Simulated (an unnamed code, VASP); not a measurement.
**Two plane-wave programs on AlNi**

File INCAR:

```
ALGO = Normal
EDIFF = 1E-7
EDIFFG = -0.002
ENCUT = 600
GGA_COMPAT = F
IBRION = 2
ISIF = 3
ISMEAR = 0
LASPH = T
LCHARG = F
LREAL = F
LWAVE = F
NELM = 120
NELMIN = 4
NSW = 100
PREC = Accurate
SIGMA = 0.1
```

KPOINTS

```
k-points
0
Gamma
  14 14 14
```

Contents of POSCAR:

```
AlNi
1.0
    2.8600000000      0.0000000000      0.0000000000
    0.0000000000      2.8600000000      0.0000000000
    0.0000000000      0.0000000000      2.8600000000
Ni Al
1 1
Direct
    0.0000000000      0.0000000000      0.0000000000
    0.5000000000      0.5000000000      0.5000000000
```

Input for the unnamed code:

```yaml
crystal:
  lattice:
    - [2.86, 0.0, 0.0]
    - [0.0, 2.86, 0.0]
    - [0.0, 0.0, 2.86]
  atoms:
    - { symbol: Ni, position: [0.0, 0.0, 0.0] }
    - { symbol: Al, position: [0.5, 0.5, 0.5] }
basis:
  ecutwfc: 420
kpoints:
  mp_grid: { grid: [14, 14, 14] }
hamiltonian:
  xc: lda
  pseudopotentials: { kind: paw, paw: { folder: soft_1 } }
scf:
  occupations: { method: gaussian, width: 0.1 }
output:
  forces: true
  stress: true
  eigenvalues: true
relax:
  adjacent_minimum: "off"
  f_tol: 0.002
  max_steps: 80
  cell: { stress_tol: 0.02 }
```

Alike in both runs: task relaxation of cell and atoms; functional LDA; k mesh 14 × 14 × 14; occupations gaussian, width 0.1 eV; no spin polarisation.

```csv
,VASP,unnamed code
version,VASP 6.6.1,unnamed code
potentials or method,"VASP PAW LDA potentials, release 64 (Ni, Al), cutoff 600 eV","scalar-relativistic, plane waves, PAW"
valence electrons in the cell,13,21
```

|  | VASP | unnamed code | unnamed code less VASP |
| --- | --- | --- | --- |
| gap on the k mesh at the Fermi level, each at its own relaxed structure (eV) | none | none | - |
| relaxed volume (Å³/atom) | 11.38 | 11.36 | -0.021 |
| relaxed cell length with the largest relative difference (Å) | 2.834 | 2.832 | -0.0017 |

LDA's correlation is that of Perdew and Zunger in VASP and of Perdew and Wang (1992) in the unnamed code. A gap of «none» marks a metal or a gap that the smearing closes. VASP's potentials hold 13 valence electrons a cell and the unnamed code's 21, so a difference there can come from the potentials and not from the codes.

How long it took:

|  | unnamed code | VASP |
| --- | --- | --- |
| wall time | 15 s | not given |
| run on | 8 threads | 1 core |
| processor | AMD EPYC (Zen 3) | Intel Xeon 6975P-C (Granite Rapids) |
| launch command | `dft run input.yaml --threads 8 --pin off --max-ram 24576MiB --backend cpu --events-out ev --progress --plain --runs-dir out` | `mpirun -np 1 vasp_std > vasp.out` |

Each time is that of a single run on a shared host, so it is rough. The unnamed code's time covers its whole relaxation, of 5 steps. The unnamed code was a development build. These times show the scale of the cost.
